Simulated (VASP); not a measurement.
# CoPtO2 (R-3m) in VASP: single point with PBE

Aim: the single point of CoPtO2 with PBE.

Program: VASP 6.6.1. These are calculated values, not measurements. Logs are shortened: lines on timing, memory, paths and dates and some standing lists are left out, and cuts for length are marked.

### Step 1. The cell of the first run

It takes space group R-3m (No. 166, trigonal). Conventional cell: a = 2.855 Å, b = 2.855 Å, c = 17.883 Å, α = 90.00°, β = 90.00°, γ = 120.00°. Co (site symmetry -3m) has 6 O at 1.91 Å within 2.5 Å. Within 2.7 Å of Pt (site symmetry -3m) lie 2 O at 2.01 Å. O (site symmetry 3m) has 3 Co at 1.91 Å and 1 Pt at 2.01 Å and 3 O at 2.55 Å within 2.6 Å.

### Step 2. Single point, PBE

File INCAR:

```
SYSTEM = CoPtO2
ALGO = Normal
EDIFF = 1E-6
ENCUT = 700
GGA = PE
GGA_COMPAT = .FALSE.
ISIF = 2
ISMEAR = 0
LASPH = .TRUE.
LCHARG = .FALSE.
LREAL = .FALSE.
LWAVE = .FALSE.
NBANDS = 82
NELM = 120
PREC = Accurate
SIGMA = 0.1
```

File KPOINTS:

```
k-points
0
G
  12 12 2
  0 0 0
```

File POSCAR:

```
CoPtO2
1.0
    2.8547899568      0.0000000000      0.0000000000
   -1.4273949784      2.4723206250      0.0000000000
    0.0000000000      0.0000000000     17.8832540069
Co Pt O
3 3 6
Direct
    0.6666666667      0.3333333333      0.8333333333
    0.3333333333      0.6666666667      0.1666666667
    0.0000000000      0.0000000000      0.5000000000
    0.0000000000      0.0000000000      0.0000000000
    0.6666666667      0.3333333333      0.3333333333
    0.3333333333      0.6666666667      0.6666666667
    0.0000000000      0.0000000000      0.8876528272
    0.3333333333      0.6666666667      0.7790138394
    0.6666666667      0.3333333333      0.2209861606
    0.0000000000      0.0000000000      0.1123471728
    0.3333333333      0.6666666667      0.5543194939
    0.6666666667      0.3333333333      0.4456805061
```

Potentials or basis: VASP PAW PBE potentials, release 64 (Co_sv, Pt_sv_GW, O).

Command:

```console
$ cat potpaw_PBE.64/Co_sv/POTCAR potpaw_PBE.64/Pt_sv_GW/POTCAR potpaw_PBE.64/O/POTCAR > POTCAR
$ mpirun -np 1 vasp_std > vasp.out
```

OUTCAR:

```text
SYSTEM = CoPtO2
   EDIFF = 1E-6
   ENCUT = 700
   GGA = PE
   ISIF = 2
   ISMEAR = 0
   LASPH = .TRUE.
   LREAL = .FALSE.
   NELM = 120
   PREC = Accurate

 ion  position               nearest neighbor table
   1  0.667  0.333  0.833-   8 1.91   8 1.91   7 1.91   7 1.91   7 1.91   8 1.91
   2  0.333  0.667  0.167-   9 1.91   9 1.91  10 1.91  10 1.91  10 1.91   9 1.91
   3  0.000  0.000  0.500-  11 1.91  12 1.91  11 1.91  12 1.91  12 1.91  11 1.91
   4  0.000  0.000  0.000-   7 2.01  10 2.01
   5  0.667  0.333  0.333-   9 2.01  12 2.01
   6  0.333  0.667  0.667-   8 2.01  11 2.01
   7  0.000  0.000  0.888-   1 1.91   1 1.91   1 1.91   4 2.01
   8  0.333  0.667  0.779-   1 1.91   1 1.91   1 1.91   6 2.01
   9  0.667  0.333  0.221-   2 1.91   2 1.91   2 1.91   5 2.01
  10  0.000  0.000  0.112-   2 1.91   2 1.91   2 1.91   4 2.01
  11  0.333  0.667  0.554-   3 1.91   3 1.91   3 1.91   6 2.01
  12  0.667  0.333  0.446-   3 1.91   3 1.91   3 1.91   5 2.01

  LATTYP: Found a hexagonal cell.
 ALAT       =     2.8547899568
 C/A-ratio  =     6.2642976462

  Lattice vectors:

 A1 = (   2.8547899568,   0.0000000000,   0.0000000000)
 A2 = (  -1.4273949784,   2.4723206250,   0.0000000000)
 A3 = (   0.0000000000,   0.0000000000,  17.8832540069)

Analysis of symmetry for initial positions (statically):
=====================================================================
 Subroutine PRICEL returns following result:

  LATTYP: Found a trigonal (rhomboedric) cell.
 ALAT       =     6.1847505214
 COS(alpha) =     0.8934695029

  Lattice vectors:

 A1 = (   1.4273949787,  -0.8241068752,  -5.9610846702)
 A2 = (  -1.4273949790,  -0.8241068747,  -5.9610846666)
 A3 = (   0.0000000003,   1.6482137498,  -5.9610846702)

   3 primitive cells build up your supercell.

 Routine SETGRP: Setting up the symmetry group for a
 hexagonal supercell.

 Subroutine GETGRP returns: Found 12 space group operations
 (whereof 12 operations were pure point group operations)
 out of a pool of 24 trial point group operations.

The static configuration has the point symmetry D_3d.

Analysis of symmetry for dynamics (positions and initial velocities):
=====================================================================
 Subroutine PRICEL returns following result:

  LATTYP: Found a trigonal (rhomboedric) cell.
 ALAT       =     6.1847505214
[... 130 lines left out ...]
   TEBEG  =    0.0;   TEEND  =   0.0 temperature during run
   PSTRESS=    0.0 pullay stress
   NELECT =     141.0000    total number of electrons
   NUPDOWN=      -1.0000    fix difference up-down
   EMIN   =  10.00;   EMAX   =-10.00  energy-range for DOS
   EFERMI =   0.00;   METHOD = LEGACY
   ISMEAR =     0;   SIGMA  =   0.10  broadening in eV -4-tet -1-fermi 0-gaus
   EFERMI_NEDOS =   21; number of points for ismear=-14 and -15
   IALGO  =     38    algorithm
   IMIX   =      4    mixing-type and parameters
     AMIX     =   0.40;   BMIX     =  1.00
     AMIX_MAG =   1.60;   BMIX_MAG =  1.00
  volume/ion in A,a.u.               =      10.52        70.98
  Fermi-wavevector in a.u.,A,eV,Ry     =   1.698658  3.209999 39.258797  2.885440
  Thomas-Fermi vector in A             =   2.779118
   LORBIT       =      0    0 simple, 1 ext, 2 COOP (PROOUT), +10 PAW based schemes
   GGA     = PE    functional components
   LHFCALC =     F    Hartree Fock is set to
   AEXX    =    0.0000 exact exchange contribution
   IVDW    =     0    specifies the selected vdW correction
   LEPSILON=     F    determine dielectric tensor
   LRPA    =     F    only Hartree local field effects (RPA)
 non-spin polarized calculation
 Gauss-broadening in eV      SIGMA  =   0.10
  energy-cutoff  :      700.00
  volume of cell :      126.22
 maximum number of plane-waves:      5358
 NGX is ok and might be reduce to    28
   NGX = 13   NGY = 13   NGZ = 77

 number of electron     141.0000007 magnetization

 Free energy of the ion-electron system (eV)
  ---------------------------------------------------
  ext. energy  EPLUGINS =         0.00000000
  ---------------------------------------------------
  free energy    TOTEN  =       -79.66257904 eV

  energy without entropy =      -79.64052944  energy(sigma->0) =      -79.65155424

 E-fermi :   8.7004     XC(G=0): -12.8750

 val. band max:        8.6795592445   @ k =   0.3333   0.0833   0.5000
 cond. band min:       8.7034806074   @ k =   0.3333   0.0833   0.0000
 fundamental gap:      0.0239213629
 Fermi energy:         8.7003984720

 k-point     1 :       0.0000    0.0000    0.0000
  band No.  band energies     occupation
      1     -90.1767      2.00000
      2     -90.1767      2.00000
      3     -90.1767      2.00000
      4     -87.0192      2.00000
      5     -87.0192      2.00000
      6     -87.0191      2.00000
[... 2029 lines left out ...]
     81      12.5515      0.00000
     82      17.1827      0.00000

 [... further k-points ...]

------------------------ aborting loop because EDIFF is reached ----------------------------------------

  FORCE on cell =-STRESS in cart. coord.  units (eV):
  Direction    XX          YY          ZZ          XY          YZ          ZX
  --------------------------------------------------------------------------------------
  -------------------------------------------------------------------------------------
  Total       -0.6698146     -0.6698145      0.5131401     -0.0000000      0.0000000     -0.0000000
  in kB       -8.5023634     -8.5023634      6.5135999     -0.0000000      0.0000000     -0.0000000
  external PRESSURE =      -3.4970423 kB  Pullay stress =       0.0000000 kB

 VOLUME and BASIS-vectors are now :
 -----------------------------------------------------------------------------
  energy-cutoff  :      700.00
  volume of cell :      126.22
      direct lattice vectors                 reciprocal lattice vectors
     2.854789957  0.000000000  0.000000000     0.350288468  0.202239141  0.000000000
    -1.427394978  2.472320625  0.000000000     0.000000000  0.404478282  0.000000000
     0.000000000  0.000000000 17.883254007     0.000000000  0.000000000  0.055918235

 POSITION                                       TOTAL-FORCE (eV/Angst)
 -----------------------------------------------------------------------------------
      1.42739      0.82411     14.90271         0.000000      0.000000     -0.000000
     -0.00000      1.64821      2.98054         0.000000      0.000000     -0.000000
      0.00000      0.00000      8.94163         0.000000      0.000000     -0.000000
      0.00000      0.00000      0.00000         0.000000      0.000000     -0.000000
      1.42739      0.82411      5.96108        -0.000000     -0.000000     -0.000000
     -0.00000      1.64821     11.92217         0.000000      0.000000     -0.000000
      0.00000      0.00000     15.87412        -0.000000     -0.000000     -0.058087
     -0.00000      1.64821     13.93130         0.000000     -0.000000      0.058087
      1.42739      0.82411      3.95195        -0.000000      0.000000     -0.058087
      0.00000      0.00000      2.00913         0.000000     -0.000000      0.058087
     -0.00000      1.64821      9.91304        -0.000000      0.000000     -0.058087
      1.42739      0.82411      7.97022         0.000000      0.000000      0.058087
 -----------------------------------------------------------------------------------
    total drift:                               -0.000000     -0.000000     -0.000000

  FREE ENERGIE OF THE ION-ELECTRON SYSTEM (eV)
  ---------------------------------------------------
  free  energy   TOTEN  =       -79.6625790363 eV

  energy  without entropy=      -79.6405294374  energy(sigma->0) =      -79.65155424
```

OSZICAR:

```text
N       E                     dE             d eps       ncg     rms          rms(c)
[... 17 lines left out ...]
DAV:  18    -0.796645859998E+02    0.19685E-02   -0.19454E-03  8944   0.450E-01    0.160E+00
DAV:  19    -0.796633049661E+02    0.12810E-02   -0.26013E-03  8904   0.273E-01    0.110E+00
DAV:  20    -0.796629751595E+02    0.32981E-03   -0.54961E-04  9184   0.139E-01    0.819E-01
DAV:  21    -0.796626361909E+02    0.33897E-03   -0.77321E-04  7544   0.192E-01    0.367E-01
DAV:  22    -0.796625938400E+02    0.42351E-04   -0.14261E-04  9896   0.117E-01    0.163E-01
DAV:  23    -0.796625847273E+02    0.91126E-05   -0.19380E-05  9112   0.550E-02    0.892E-02
DAV:  24    -0.796625790294E+02    0.56980E-05   -0.18088E-05  7896   0.320E-02    0.324E-02
DAV:  25    -0.796625790363E+02   -0.69158E-08   -0.28012E-06  4752   0.179E-02
   1 F= -.79662579E+02 E0= -.79651554E+02  d E =-.220496E-01
```

Wall time 14 min (1 thread of AMD EPYC 9R45 (Zen 5), shared host); peak memory 0.64 GiB.

What came out:

```
Free energy            : -79.6626 eV
Pressure               : -0.3 GPa
Largest force          : 0.058 eV/Å
Band gap on the k mesh : zero (an odd number of electrons rules out a gap without spin polarisation)
```

Forces in eV/Å, atoms in the order of the input:
```
Co   0.000  0.000  0.000
Co   0.000  0.000  0.000
Co   0.000  0.000  0.000
Pt   0.000  0.000  0.000
Pt   0.000  0.000  0.000
Pt   0.000  0.000  0.000
O    0.000  0.000 -0.058
O    0.000  0.000  0.058
O    0.000  0.000 -0.058
O    0.000  0.000  0.058
O    0.000  0.000 -0.058
O    0.000  0.000  0.058
```

Stress tensor (GPa, compression positive):
```
-0.85  0.00  0.00
 0.00 -0.85  0.00
 0.00  0.00  0.65
```

Caveat: spin-orbit coupling is left out, which moves the levels of the heavy elements; an odd number of electrons without spin polarisation forces a metal; a magnetic or distorted state may lie lower; the run has no spin polarisation; semilocal functionals often make such compounds metallic where correlation or magnetic order opens a gap, which also shifts bond lengths. Spin polarisation is off, so any magnetic state and its effect on volume and gap are missing.

The gap in the log of VASP goes by the Fermi energy; the results here count the filled bands.